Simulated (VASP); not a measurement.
**Yb: electric field gradients with PBE**

The system is Yb.

```
CELL_PARAMETERS angstrom
3.36482 0.00000 0.00000
0.00000 3.36482 0.00000
0.00000 0.00000 3.36482
ATOMIC_POSITIONS crystal
Yb 0.00000 0.00000 0.00000
```

This isn't the form of Yb at room conditions, which is fcc.

| Item | Value |
| --- | --- |
| Program | VASP 6.6.1 |
| Task | electric field gradients |
| Functional | PBE |
| Potentials or basis | VASP PAW PBE potentials, release 64 (Yb) |
| Cutoff | 520 eV |
| k mesh | 10 × 10 × 10 |
| Occupations | fermi-dirac, width 0.05 eV |
| Spin | no spin polarisation |
| Dipole correction | no |
| Further INCAR settings | ALGO = Normal; EDIFF = 1e-08; NBANDS = 18 |

```
Pressure                                : -0.1 GPa
Band gap on the k mesh                  : zero (bands 12 and 13 overlap by 0.67 eV)
Largest electric field gradient by atom : zero within the noise of the run
```

Levels at points of the mesh, in eV from the Fermi level:
```tsv
k point	band 9	band 10	band 11	band 12	band 13	band 14	band 15	band 16
(0.00, 0.00, 0.00)	-0.33	-0.33	-0.33	-0.27	0.71	0.71	6.72	6.72
(0.50, 0.00, 0.00)	-0.34	-0.29	-0.25	-0.25	0.01	1.49	4.01	4.01
(0.50, 0.50, 0.00)	-0.34	-0.32	-0.26	-0.25	0.67	3.33	3.33	4.64
(0.50, 0.50, 0.50)	-0.27	-0.27	-0.27	0.50	0.50	0.50	5.93	7.24
```

It took 5.4 min on 1 thread of Intel Xeon 8259CL, on a shared host, peak memory 0.19 GiB.

Caveat: spin-orbit coupling is left out, which moves the levels of the heavy elements. Spin polarisation is off, so any magnetic state and its effect on volume and gap are missing.
